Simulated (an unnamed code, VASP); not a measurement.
# Two plane-wave programs on Li2Ta

Contents of INCAR:

```
SYSTEM = Li2Ta
  PREC = Accurate
  ENCUT = 600
  EDIFF = 1E-7
  ISMEAR = 0
  SIGMA = 0.1
  LREAL = .FALSE.
  LASPH = .TRUE.
  NELM = 80
  ALGO = Fast
  ISIF = 3
  LWAVE = .FALSE.
  LCHARG = .FALSE.
  GGA = PE
  IBRION = 2
  NSW = 100
  EDIFFG = -0.01
```

Contents of KPOINTS:

```
regular mesh
0
G
  6 6 14
  0 0 0
```

Contents of POSCAR:

```
Li2Ta
1.0
    7.8414826445      0.0000000000      0.0000000000
    0.0000000000      7.8414826445      0.0000000000
    0.0000000000      0.0000000000      2.5297477273
Li Ta
4 2
Direct
    0.2544528339      0.2544528339      0.0000000000
    0.2455471661      0.7544528339      0.5000000000
    0.7455471661      0.7455471661      0.0000000000
    0.7544528339      0.2455471661      0.5000000000
    0.0000000000      0.0000000000      0.0000000000
    0.5000000000      0.5000000000      0.5000000000
```

Input for the unnamed code:

```yaml
crystal:
  lattice:
    - [7.8414826445, 0.0, 0.0]
    - [0.0, 7.8414826445, 0.0]
    - [0.0, 0.0, 2.5297477273]
  atoms:
    - { symbol: Li, position: [0.2544528339, 0.2544528339, 0.0] }
    - { symbol: Li, position: [0.2455471661, 0.7544528339, 0.5] }
    - { symbol: Li, position: [0.7455471661, 0.7455471661, 0.0] }
    - { symbol: Li, position: [0.7544528339, 0.2455471661, 0.5] }
    - { symbol: Ta, position: [0.0, 0.0, 0.0] }
    - { symbol: Ta, position: [0.5, 0.5, 0.5] }
basis:
  ecutwfc: 420
kpoints:
  mp_grid: { grid: [6, 6, 14] }
hamiltonian:
  xc: pbe
scf:
  occupations: { method: gaussian, width: 0.1 }
output:
  forces: true
  stress: true
  eigenvalues: true
relax:
  adjacent_minimum: "off"
  f_tol: 0.01
  max_steps: 80
  cell: { stress_tol: 0.05 }
```

Alike in both runs: task relaxation of cell and atoms; functional PBE; k mesh 6 × 6 × 14; occupations gaussian, width 0.1 eV; no spin polarisation.

|  | VASP | unnamed code |
| --- | --- | --- |
| version | VASP 6.6.1 | unnamed code |
| potentials or method | VASP PAW PBE potentials, release 64 (Li_sv, Ta_pv) | scalar-relativistic, plane waves, PAW |
| plane-wave cutoff (eV) | 600 | 420 |
| valence electrons in the cell | 34 | 38 |

VASP gave:

| Property | Result |
| --- | --- |
| gap on the k mesh at the Fermi level, each at its own relaxed structure (eV) | none |
| relaxed volume (Å³/atom) | 25.52 |
| relaxed length of the cell vector where the two differ most in proportion (Å) | 7.816 |

What did the unnamed code give for the same quantities?

gap on the k mesh at the Fermi level, each at its own relaxed structure (eV): none; relaxed volume (Å³/atom): 25.60; relaxed length of the cell vector where the two differ most in proportion (Å): 7.831.

A gap of «none» marks a metal or a gap that the smearing closes. VASP's potentials hold 34 valence electrons a cell and the unnamed code's 38, so a difference there can come from the potentials and not from the codes.

Spin-orbit coupling is off throughout. Noted on VASP's run: the cutoff is under 1.25 times that of the potentials, so the pressure is a little rough; too few bands were computed for a metal, which touches its energy and stress.

Run times:

- unnamed code: 100 s of wall time on 1 thread of an Arm Neoverse V2, started by `dft run input.yaml --threads 1 --pin off --max-ram 2560MiB --backend cpu --events-out ev --progress --plain --runs-dir out`.

Each run was timed once on a host shared with other jobs, which can slow it. The unnamed code's time covers its whole relaxation, of 6 steps. The unnamed code was a development build.
